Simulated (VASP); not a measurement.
Here is a VASP 6.6.1 calculation.

Contents of INCAR:

```
SYSTEM = B2N
PREC = Accurate
ENCUT = 600
EDIFF = 1E-6
ISMEAR = 0
SIGMA = 0.1
LREAL = .False.
LASPH = .True.
NELM = 200
ALGO = Normal
ISIF = 2
LWAVE = .False.
LCHARG = .False.
ISPIN = 2
MAGMOM = 0 0 1
LORBIT = 11
GGA = PE
NBANDS = 16
GGA_COMPAT = .False.
```

KPOINTS

```
Automatic mesh
0
Gamma
  6 6 6
  0 0 0
```

The input POSCAR:

```
B2N
1.0
    2.7169269822      0.0000000000      0.0000000000
   -1.3584634911      2.3529277868      0.0000000000
    0.0000000000      0.0000000000      2.9335590339
B N
2 1
Direct
    0.3333333333      0.6666666667      0.5000000000
    0.6666666667      0.3333333333      0.5000000000
    0.0000000000      0.0000000000      0.0000000000
```

Potentials or basis: VASP PAW PBE potentials, release 64 (B, N).

Command:

```console
$ cat potpaw_PBE.64/B/POTCAR potpaw_PBE.64/N/POTCAR > POTCAR
$ mpirun -np 1 vasp_std > vasp.out
```

Problem. Predict the net moment.

Solution. 0.13 μB per cell.

Problem. What does it give for the site moments?

Solution. B +0.01; N +0.08 μB.

Problem. Predict the pressure.

Solution. 54.3 GPa.

Stress tensor (GPa, compression positive):
```
75.84  0.00  0.00
 0.00 75.84  0.00
 0.00  0.00 11.37
```

Caveat: the k points lie up to 0.45 Å⁻¹ apart; a moment this small can come from the mesh or the smearing.

Time and hardware: the PBE single point behind this (3 atoms in its input) took 15 s on one MPI rank of Intel Xeon 8481C. The host was shared, so the time is rough.
